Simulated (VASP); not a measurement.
# H7C2SN (Cc) in VASP: further runs

Runs on H7C2SN. Level: PBEsol. Tasks: single point, relaxation of cell and atoms.

Everything below comes from runs of VASP 6.6.1. Logs are shortened: lines on timing, memory, paths and dates and some standing lists are left out, and cuts for length are marked.

### Step 1. The cell of the first run

Symmetry: Cc, No. 9, monoclinic system. Conventional cell: a = 5.158 Å, b = 9.430 Å, c = 8.689 Å, α = 90.00°, β = 100.11°, γ = 90.00°. Within 1.5 Å of H (site symmetry 1) lie 1 C at 1.10 Å. Within 1.5 Å of H (site symmetry 1) lie 1 C at 1.10 Å. Within 1.5 Å of H (site symmetry 1) lie 1 C at 1.10 Å. H (site symmetry 1) has 1 C at 1.10 Å within 1.5 Å. H (site symmetry 1) has 1 N at 1.07 Å within 1.4 Å. H (site symmetry 1) has 1 N at 1.07 Å within 1.4 Å. Within 1.4 Å of H (site symmetry 1) lie 1 N at 1.07 Å. Within 1.6 Å of C (site symmetry 1) lie 2 H at 1.10 Å and 1 C at 1.52 Å.

### Step 2. Single point, PBEsol

The input, INCAR:

```
SYSTEM = H7C2SN
PREC     = Accurate       ! precision mode
ENCUT    = 520            ! plane-wave cutoff, eV
EDIFF    = 1E-6           ! SCF threshold, eV
ISMEAR   = 0              ! smearing method
SIGMA    = 0.02           ! smearing width, eV
LREAL    = Auto         
LASPH    = .TRUE.         ! aspherical terms in the spheres
NELM     = 80             ! most SCF steps
ALGO     = Normal         ! electronic algorithm
ISIF     = 2              ! what is computed and relaxed
LWAVE    = .FALSE.        ! write WAVECAR
LCHARG   = .FALSE.        ! write CHGCAR
GGA      = PS             ! functional
NBANDS   = 43             ! bands
```

The input, KPOINTS:

```
regular mesh
0
G
  4 4 4
  0 0 0
```

The input, POSCAR:

```
H7C2SN
1.0
    2.5791226322     -4.7148916296      0.0187324781
    2.5791226322      4.7148916296      0.0187324781
   -1.5873363632      0.0000000000      8.5428159170
H C S N
14 4 2 2
Direct
    0.9906371555      0.1650980370      0.5730996914
    0.1650980370      0.9906371555      0.0730996914
    0.1895363670      0.2482050879      0.4127603215
    0.2482050879      0.1895363670      0.9127603215
    0.8898313139      0.7040658761      0.2980505098
    0.7040658761      0.8898313139      0.7980505098
    0.6884566487      0.6178532018      0.4586022015
    0.6178532018      0.6884566487      0.9586022015
    0.5187794534      0.9334193511      0.3960982310
    0.9334193511      0.5187794534      0.8960982310
    0.4206450370      0.6757924755      0.2336781112
    0.6757924755      0.4206450370      0.7336781112
    0.7249518073      1.0361298968      0.2395531859
    1.0361298968      0.7249518073      0.7395531859
    0.0754911687      0.0756147547      0.4880083897
    0.0756147547      0.0754911687      0.9880083897
    0.8134705082      0.7950410562      0.3874868603
    0.7950410562      0.8134705082      0.8874868603
    0.3376559649      0.0071631433      0.5901394476
    0.0071631433      0.3376559649      0.0901394476
    0.6077112946      0.8644504004      0.3087230501
    0.8644504004      0.6077112946      0.8087230501
```

Potentials or basis: VASP PAW PBE potentials, release 64 (H, C, S, N).

Command:

```console
$ cat potpaw_PBE.64/H/POTCAR potpaw_PBE.64/C/POTCAR potpaw_PBE.64/S/POTCAR potpaw_PBE.64/N/POTCAR > POTCAR
$ mpirun -np 1 vasp_std > vasp.out
```

OUTCAR:

```text
SYSTEM = H7C2SN
   PREC = Accurate
   ENCUT = 520
   EDIFF = 1E-6
   ISMEAR = 0
   LREAL = Auto
   LASPH = .TRUE.
   NELM = 80
   ISIF = 2
   GGA = PS

 ion  position               nearest neighbor table
   1  0.991  0.165  0.573-  15 1.10
   2  0.165  0.991  0.073-  16 1.10
   3  0.190  0.248  0.413-  15 1.10
   4  0.248  0.190  0.913-  16 1.10
   5  0.890  0.704  0.298-  17 1.10
   6  0.704  0.890  0.798-  18 1.10
   7  0.688  0.618  0.459-  17 1.10
   8  0.618  0.688  0.959-  18 1.10
   9  0.519  0.933  0.396-  21 1.07
  10  0.933  0.519  0.896-  22 1.07
  11  0.421  0.676  0.234-  21 1.07
  12  0.676  0.421  0.734-  22 1.07
  13  0.725  0.036  0.240-  21 1.07
  14  0.036  0.725  0.740-  22 1.07
  15  0.075  0.076  0.488-   1 1.10   3 1.10  17 1.52  19 1.82
  16  0.076  0.075  0.988-   2 1.10   4 1.10  18 1.52  20 1.82
  17  0.813  0.795  0.387-   5 1.10   7 1.10  21 1.48  15 1.52
  18  0.795  0.813  0.887-   6 1.10   8 1.10  22 1.48  16 1.52
  19  0.338  0.007  0.590-  15 1.82
  20  0.007  0.338  0.090-  16 1.82
  21  0.608  0.864  0.309-  13 1.07  11 1.07   9 1.07  17 1.48
  22  0.864  0.608  0.809-  14 1.07  12 1.07  10 1.07  18 1.48

  LATTYP: Found a base centered monoclinic cell.
 ALAT       =     5.1583813188
 B/A-ratio  =     1.8280508315
 C/A-ratio  =     1.6844500460
 COS(beta)  =    -0.1755371591

  Lattice vectors:

 A1 = (   2.5791226322,  -4.7148916296,   0.0187324781)
 A2 = (   2.5791226322,   4.7148916296,   0.0187324781)
 A3 = (  -1.5873363632,   0.0000000000,   8.5428159170)

Analysis of symmetry for initial positions (statically):
=====================================================================
 Subroutine PRICEL returns:
 Original cell was already a primitive cell.

 Routine SETGRP: Setting up the symmetry group for a
 base centered monoclinic supercell.

 Subroutine GETGRP returns: Found  2 space group operations
 (whereof  1 operations were pure point group operations)
 out of a pool of  4 trial point group operations.

The static configuration has the point symmetry C_1 .
 The point group associated with its full space group is C_1h.

Analysis of symmetry for dynamics (positions and initial velocities):
=====================================================================
 Subroutine PRICEL returns:
 Original cell was already a primitive cell.

 Routine SETGRP: Setting up the symmetry group for a
 base centered monoclinic supercell.

 Subroutine GETGRP returns: Found  2 space group operations
 (whereof  1 operations were pure point group operations)
 out of a pool of  4 trial point group operations.

The dynamic configuration has the point symmetry C_1 .
 The point group associated with its full space group is C_1h.

 Subroutine INISYM returns: Found  2 space group operations
 (whereof  1 operations are pure point group operations),
 and found     1 'primitive' translations

----------------------------------------------------------------------------------------

                                     Primitive cell

  volume of cell :     208.0465

  direct lattice vectors                    reciprocal lattice vectors
     2.579122632 -4.714891630  0.018732478     0.193603098 -0.106046976  0.035973295
     2.579122632  4.714891630  0.018732478     0.193603098  0.106046976  0.035973295
    -1.587336363  0.000000000  8.542815917    -0.000849056  0.000000000  0.116899658

  length of vectors
     5.374237391  5.374237391  8.689035650     0.223656430  0.223656430  0.116902742

  position of ions in fractional coordinates (direct lattice)
     0.990637155  0.165098037  0.573099691
     0.165098037  0.990637155  0.073099691
     0.189536367  0.248205088  0.412760322
     0.248205088  0.189536367  0.912760322
     0.889831314  0.704065876  0.298050510
     0.704065876  0.889831314  0.798050510
[... 14 lines left out ...]
     0.607711295  0.864450400  0.308723050
     0.864450400  0.607711295  0.808723050

  ion indices of the primitive-cell ions
   primitive index   ion index
                 1           1
                 2           2
                 3           3
                 4           4
                 5           5
                 6           6
[... 14 lines left out ...]
                21          21
                22          22

----------------------------------------------------------------------------------------

 KPOINTS: regular mesh

Automatic generation of k-mesh.
 Grid dimensions read from file:
 generate k-points for:    4    4    4

 Generating k-lattice:

  Cartesian coordinates                     Fractional coordinates (reciprocal lattice)
     0.048400774 -0.026511744  0.008993324     0.250000000 -0.000000000  0.000000000
     0.048400774  0.026511744  0.008993324    -0.000000000  0.250000000  0.000000000
    -0.000212264  0.000000000  0.029224915     0.000000000  0.000000000  0.250000000

  Length of vectors
     0.055914107  0.055914107  0.029225685

[... 37 lines left out ...]
   EDIFF  = 0.1E-05   stopping-criterion for ELM
   LREAL  =      T    real-space projection
   EDIFFG = 0.1E-04   stopping-criterion for IOM
   NSW    =      0    number of steps for IOM
[... 5 lines left out ...]
   TEBEG  =    0.0;   TEEND  =   0.0 temperature during run
   PSTRESS=    0.0 pullay stress
   NELECT =      52.0000    total number of electrons
   NUPDOWN=      -1.0000    fix difference up-down
   EMIN   =  10.00;   EMAX   =-10.00  energy-range for DOS
   EFERMI =   0.00;   METHOD = LEGACY
   ISMEAR =     0;   SIGMA  =   0.02  broadening in eV -4-tet -1-fermi 0-gaus
   EFERMI_NEDOS =   21; number of points for ismear=-14 and -15
   IALGO  =     38    algorithm
   IMIX   =      4    mixing-type and parameters
     AMIX     =   0.40;   BMIX     =  1.00
     AMIX_MAG =   1.60;   BMIX_MAG =  1.00
  volume/ion in A,a.u.               =       9.46        63.82
  Fermi-wavevector in a.u.,A,eV,Ry     =   1.031231  1.948743 14.468933  1.063437
  Thomas-Fermi vector in A             =   2.165368
   LORBIT       =      0    0 simple, 1 ext, 2 COOP (PROOUT), +10 PAW based schemes
   GGA     = PS    functional components
   LHFCALC =     F    Hartree Fock is set to
   AEXX    =    0.0000 exact exchange contribution
   IVDW    =     0    specifies the selected vdW correction
   LEPSILON=     F    determine dielectric tensor
   LRPA    =     F    only Hartree local field effects (RPA)
 non-spin polarized calculation
 Gauss-broadening in eV      SIGMA  =   0.02
  energy-cutoff  :      520.00
  volume of cell :      208.05
 maximum number of plane-waves:      5640
   NGX = 19   NGY = 19   NGZ = 33

 number of electron      51.9999999 magnetization

 Free energy of the ion-electron system (eV)
  ---------------------------------------------------
  ext. energy  EPLUGINS =         0.00000000
  ---------------------------------------------------
  free energy    TOTEN  =      -115.43018565 eV

  energy without entropy =     -115.43018565  energy(sigma->0) =     -115.43018565

 E-fermi :   0.4758     XC(G=0):  -7.9791

 val. band max:        0.3249362831   @ k =   0.5000   0.5000   0.0000
 cond. band min:       3.9399271559   @ k =   0.5000   0.5000   0.0000
 fundamental gap:      3.6149908728
 Fermi energy:         0.4757536561

 k-point     1 :       0.0000    0.0000    0.0000
  band No.  band energies     occupation
      1     -18.6486      2.00000
      2     -18.5844      2.00000
      3     -14.2502      2.00000
      4     -14.0626      2.00000
      5     -11.6323      2.00000
      6     -11.3360      2.00000
[... 30 lines left out ...]
     37       8.1342      0.00000
     38       8.5133      0.00000

 k-point     2 :       0.2500   -0.0000    0.0000
  band No.  band energies     occupation
      1     -18.6262      2.00000
      2     -18.5773      2.00000
      3     -14.2065      2.00000
      4     -14.1304      2.00000
      5     -11.5774      2.00000
      6     -11.4197      2.00000
[... 30 lines left out ...]
     37       7.9199      0.00000
     38       8.4937      0.00000
[... 859 lines left out ...]
     37       8.1427      0.00000
     38       8.1427      0.00000

 k-point    24 :       0.5000    0.5000    0.5000
  band No.  band energies     occupation
      1     -18.5888      2.00000
      2     -18.5888      2.00000
      3     -14.2532      2.00000
      4     -14.2532      2.00000
      5     -11.3224      2.00000
      6     -11.3224      2.00000
[... 30 lines left out ...]
     37       8.2620      0.00000
     38       8.2620      0.00000
 [bands above 38 left out]

------------------------ aborting loop because EDIFF is reached ----------------------------------------

  FORCE on cell =-STRESS in cart. coord.  units (eV):
  Direction    XX          YY          ZZ          XY          YZ          ZX
  --------------------------------------------------------------------------------------
  -------------------------------------------------------------------------------------
  Total        0.0028470     -0.1061752     -0.0208190      0.0000000      0.0000000     -0.0131280
  in kB        0.0219248     -0.8176608     -0.1603284      0.0000000      0.0000000     -0.1010993
  external PRESSURE =      -0.3186881 kB  Pullay stress =       0.0000000 kB

 VOLUME and BASIS-vectors are now :
 -----------------------------------------------------------------------------
  energy-cutoff  :      520.00
  volume of cell :      208.05
      direct lattice vectors                 reciprocal lattice vectors
     2.579122632 -4.714891630  0.018732478     0.193603098 -0.106046976  0.035973295
     2.579122632  4.714891630  0.018732478     0.193603098  0.106046976  0.035973295
    -1.587336363  0.000000000  8.542815917    -0.000849056  0.000000000  0.116899658

 POSITION                                       TOTAL-FORCE (eV/Angst)
 -----------------------------------------------------------------------------------
      2.07108     -3.89233      4.91753        -0.002819      0.025850      0.023586
      2.86475      3.89233      0.64613        -0.002819     -0.025850      0.023586
      0.47380      0.27662      3.53434         0.026786      0.008636     -0.018184
     -0.31987     -0.27662      7.80574         0.026786     -0.008636     -0.018184
      3.63775     -0.87586      2.57605         0.002249     -0.023397     -0.021652
      2.84408      0.87586      6.84746         0.002249      0.023397     -0.021652
[... 14 lines left out ...]
      3.30684      1.21050      2.66494        -0.009440      0.031825     -0.018173
      2.51317     -1.21050      6.93635        -0.009440     -0.031825     -0.018173
 -----------------------------------------------------------------------------------
    total drift:                               -0.001122     -0.000000     -0.016946

  FREE ENERGIE OF THE ION-ELECTRON SYSTEM (eV)
  ---------------------------------------------------
  free  energy   TOTEN  =      -115.4301856507 eV

  energy  without entropy=     -115.4301856507  energy(sigma->0) =     -115.43018565
```

It took 4.6 min on 1 thread of Intel Xeon 6975P-C (Granite Rapids), shared host; peak memory 0.4 GiB.

What came out:

| Property | Result |
| --- | --- |
| Free energy | -115.4302 eV |
| Pressure | 0.0 GPa |
| Largest force | 0.089 eV/Å |
| Band gap on the k mesh | 3.62 eV |

Forces in eV/Å, atoms in the order of the input:
```
H   -0.003  0.026  0.024
H   -0.003 -0.026  0.024
H    0.027  0.009 -0.018
H    0.027 -0.009 -0.018
H    0.002 -0.023 -0.022
H    0.002  0.023 -0.022
H   -0.027 -0.008  0.018
H   -0.027  0.008  0.018
H   -0.002  0.015  0.011
H   -0.002 -0.015  0.011
H   -0.014  0.002 -0.009
H   -0.014 -0.002 -0.009
H    0.013  0.004 -0.010
H    0.013 -0.004 -0.010
C    0.018 -0.078  0.040
C    0.018  0.078  0.040
C    0.003 -0.019  0.008
C    0.003  0.019  0.008
S   -0.009  0.042 -0.024
S   -0.009 -0.042 -0.024
N   -0.009  0.032 -0.018
N   -0.009 -0.032 -0.018
```

Caveat: this functional lacks dispersion, which holds the molecules together, so the pressure and a relaxed volume are unreliable; the PAW data sets were made with another functional, which shifts forces and pressure a little. A k mesh can miss the band edges.

### Step 3. Relaxation of cell and atoms, PBEsol

This run uses another cell than the first one, of 9.42 Å³/atom.

The input, INCAR:

```
  PREC = Accurate
  ENCUT = 600
  EDIFF = 1E-7
  ISMEAR = 0
  SIGMA = 0.02
  LREAL = Auto
  LASPH = T
  NELM = 60
  ALGO = Normal
  ISIF = 3
  LWAVE = F
  LCHARG = F
  GGA = PS
  IBRION = 2
  NSW = 70
  EDIFFG = -0.02
```

The input, KPOINTS:

```
Automatic mesh
0
Gamma
  4 4 4
```

The input, POSCAR:

```
H7C2SN
1.0
    2.5883894808     -4.6525839845      0.0153897165
    2.5883894808      4.6525839845      0.0153897165
   -1.6044686474      0.0000000000      8.5919316524
H C S N
14 4 2 2
Direct
    0.9855332649      0.1613135029      0.5739646928
    0.1613135029      0.9855332649      0.0739646928
    0.1884988144      0.2504619159      0.4170350536
    0.2504619159      0.1884988144      0.9170350536
    0.8965631063      0.7075618633      0.2979254743
    0.7075618633      0.8965631063      0.7979254743
    0.6916845064      0.6164802861      0.4553836775
    0.6164802861      0.6916845064      0.9553836775
    0.5168327555      0.9332261422      0.3941395238
    0.9332261422      0.5168327555      0.8941395238
    0.4214882122      0.6768462154      0.2333016383
    0.6768462154      0.4214882122      0.7333016383
    0.7208960439      1.0357200386      0.2394315987
    1.0357200386      0.7208960439      0.7394315987
    0.0745876365      0.0756515980      0.4894799766
    0.0756515980      0.0745876365      0.9894799766
    0.8164128318      0.7950278107      0.3866983858
    0.7950278107      0.8164128318      0.8866983858
    0.3399341942      0.0041825354      0.5913940336
    0.0041825354      0.3399341942      0.0913940336
    0.6063439660      0.8647527595      0.3074459450
    0.8647527595      0.6063439660      0.8074459450
```

Potentials or basis: VASP PAW PBE potentials, release 64 (H, C, S, N).

Command:

```console
$ cat potpaw_PBE.64/H/POTCAR potpaw_PBE.64/C/POTCAR potpaw_PBE.64/S/POTCAR potpaw_PBE.64/N/POTCAR > POTCAR
$ mpirun -np 1 vasp_std > vasp.out
```

Run time: 39 min. Hardware: 1 thread of Intel Xeon 6975P-C (Granite Rapids), shared host; peak memory 0.5 GiB.

Results (log left out):

```yaml
Free_energy: -115.4535 eV
Relaxed_volume: 9.35 Å³/atom
Relaxed_cell: a = 5.320 Å, b = 5.320 Å, c = 8.706 Å, α = 94.97°, β = 94.97°, γ = 121.99°
Space_group_after_relaxing_to_0.1_Å: Cc (No. 9)
Energy_gained_by_relaxing: 0.7 meV/atom
Ionic_steps: 16
Pressure_after_relaxing: 0.0 GPa
Largest_force_after_relaxing: 0.018 eV/Å
Band_gap_on_the_k_mesh: 3.63 eV
```

Forces in eV/Å, atoms in the order of the input:
```
H    0.004 -0.009  0.000
H    0.004  0.009  0.000
H   -0.001 -0.002  0.001
H   -0.001  0.002  0.001
H    0.003  0.004 -0.003
H    0.003 -0.004 -0.003
H   -0.003 -0.001  0.008
H   -0.003  0.001  0.008
H   -0.004  0.001 -0.001
H   -0.004 -0.001 -0.001
H    0.005  0.002  0.006
H    0.005 -0.002  0.006
H    0.001  0.001 -0.007
H    0.001 -0.001 -0.007
C   -0.008 -0.007 -0.007
C   -0.008  0.007 -0.007
C   -0.013  0.000  0.000
C   -0.013  0.000  0.000
S    0.015  0.009  0.004
S    0.015 -0.009  0.004
N    0.001  0.000 -0.002
N    0.001  0.000 -0.002
```

Step by step:
| step | energy change (eV) | largest force (eV/Å) | pressure (GPa) | volume (Å³) |
| --- | --- | --- | --- | --- |
| 1 | 0.0000 | 0.3759 | 0.21 | 207.17 |
| 2 | 0.0421 | 1.1871 | -0.83 | 207.55 |
| 3 | -0.0104 | 0.1132 | -0.13 | 207.29 |
| 4 | -0.0118 | 0.1235 | -0.18 | 207.11 |
| 5 | -0.0120 | 0.0785 | -0.17 | 207.16 |
| 6 | -0.0128 | 0.0736 | -0.11 | 206.82 |
| 7 | -0.0128 | 0.0551 | -0.13 | 206.89 |
| 8 | -0.0134 | 0.0353 | -0.06 | 206.57 |
| 9 | -0.0134 | 0.0401 | -0.05 | 206.52 |
| 10 | -0.0137 | 0.0566 | -0.01 | 206.23 |
| 11 | -0.0137 | 0.0540 | -0.01 | 206.24 |
| 12 | -0.0140 | 0.0353 | -0.01 | 206.00 |
| 13 | -0.0140 | 0.0464 | -0.01 | 205.90 |
| 14 | -0.0142 | 0.0238 | -0.01 | 205.74 |
| 15 | -0.0143 | 0.0203 | -0.01 | 205.64 |
| 16 | -0.0143 | 0.0178 | 0.00 | 205.61 |

Final structure:
```
CELL_PARAMETERS angstrom
2.57951 -4.65279 0.01398
2.57951 4.65279 0.01398
-1.60345 0.00000 8.55699
ATOMIC_POSITIONS crystal
H 0.98472 0.16179 0.57437
H 0.16179 0.98472 0.07437
H 0.18896 0.25169 0.41625
H 0.25169 0.18896 0.91625
H 0.89670 0.70626 0.29731
H 0.70626 0.89670 0.79731
H 0.69091 0.61491 0.45597
H 0.61491 0.69091 0.95597
H 0.51742 0.93405 0.39561
H 0.93405 0.51742 0.89561
H 0.41960 0.67562 0.23264
H 0.67562 0.41960 0.73264
H 0.72349 0.03747 0.23912
H 0.03747 0.72349 0.73912
C 0.07482 0.07547 0.48952
C 0.07547 0.07482 0.98952
C 0.81600 0.79499 0.38655
C 0.79499 0.81600 0.88655
S 0.33860 0.00456 0.59111
S 0.00456 0.33860 0.09111
N 0.60708 0.86489 0.30774
N 0.86489 0.60708 0.80774
```

Levels at points of the mesh, in eV from the valence-band top:
| k point | band 24 | band 25 | band 26 | band 27 | band 28 | band 29 |
| --- | --- | --- | --- | --- | --- | --- |
| (0.00, 0.00, 0.00) | -0.70 | -0.53 | -0.24 | 4.38 | 4.51 | 5.03 |
| (0.50, 0.00, 0.00) | -0.56 | -0.47 | -0.21 | 4.38 | 4.70 | 4.90 |
| (0.50, 0.50, 0.00) | -0.45 | -0.31 | 0.00 | 3.63 | 4.34 | 5.01 |
| (0.00, 0.00, 0.50) | -0.74 | -0.33 | -0.33 | 4.55 | 4.55 | 5.26 |
| (0.50, 0.00, 0.50) | -0.66 | -0.41 | -0.23 | 4.39 | 4.75 | 4.96 |
| (0.50, 0.50, 0.50) | -0.58 | -0.32 | -0.32 | 4.02 | 4.02 | 5.36 |

Caveat: this functional lacks dispersion, which holds the molecules together, so the pressure and a relaxed volume are unreliable; the PAW data sets were made with another functional, which shifts forces and pressure a little.
